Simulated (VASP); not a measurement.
Crystal: W.

```xyz
1
Lattice="0.0000 2.0182 2.0182 2.0182 0.0000 2.0182 2.0182 2.0182 0.0000" Properties=species:S:1:pos:R:3 pbc="T T T"
W     0.0000    0.0000    0.0000
```

This isn't the form of W at room conditions, which is bcc.

Base run:

| Item | Value |
| --- | --- |
| Program | VASP 6.6.1 |
| Functional | PBE |
| Potentials or basis | VASP PAW PBE potentials, release 64 (W_sv) |
| Cutoff | 500 eV |
| k mesh | 22 × 22 × 22 |
| Occupations | fermi-dirac, width 0.05 eV |
| Spin | no spin polarisation |

Its results: band gap on the k mesh zero (bands 7 and 8 overlap by 3.59 eV); pressure 0.4 GPa.

Q: The run is repeated on the same cell with these changes: k mesh from 22 × 22 × 22 to 8 × 8 × 8. What comes out?

A: Band gap on the k mesh zero (bands 7 and 8 overlap by 3.60 eV); pressure 1.1 GPa.

Caveats: spin-orbit coupling is left out, which moves the levels of the heavy elements.

Cost: of two timed runs behind this (PBE single point), the shorter took 7.2 s of wall time and the longer 30 s, on one MPI rank of Intel Xeon 8481C. Launch command: `mpirun -np 1 vasp_std > vasp.out`. The hosts were shared with other jobs.
